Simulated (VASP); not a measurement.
# PdSO: single point with PBE

The system is PdSO, a slab with vacuum.

```
Pd O S
1.0
     3.32951    0.00000    0.00000
    -1.66476    2.88344    0.00000
     0.00000    0.00000   29.16413
Pd O S
1 1 1
Direct
  0.00000 0.00000 0.31184
  0.33333 0.66667 0.34495
  0.66667 0.33333 0.26901
```

- Program: VASP 6.6.1
- Task: single point
- Functional: PBE
- Potentials or basis: VASP PAW PBE potentials, release 64 (Pd, O, S)
- Cutoff: 520 eV
- k mesh: 12 × 12 × 1
- Occupations: fermi-dirac, width 0.02 eV
- Spin: no spin polarisation
- Dipole correction: yes
- Further INCAR settings: ALGO = Normal; EDIFF = 1e-07; NBANDS = 18

```yaml
Largest_force: 0.021 eV/Å
Band_gap_on_the_k_mesh: 0.87 eV, indirect (least direct gap 1.32 eV)
```

Forces on the atoms (eV/Å):
```
Pd   0.000  0.000 -0.017
O    0.000  0.000 -0.005
S    0.000  0.000  0.021
```

Levels at points of the mesh, in eV from the valence-band top:
| k point | band 8 | band 9 | band 10 | band 11 | band 12 | band 13 | band 14 | band 15 |
| --- | --- | --- | --- | --- | --- | --- | --- | --- |
| (0.00, 0.00, 0.00) | -1.34 | -0.56 | -0.56 | -0.27 | 2.70 | 2.70 | 5.14 | 6.02 |
| (0.50, 0.00, 0.00) | -2.42 | -1.84 | -1.65 | -0.89 | 1.87 | 2.39 | 6.88 | 7.58 |

Run time: 2.7 min on 1 thread of Intel(R) Xeon(R) 6975P-C (Granite Rapids) (shared host), peak memory 0.48 GiB.
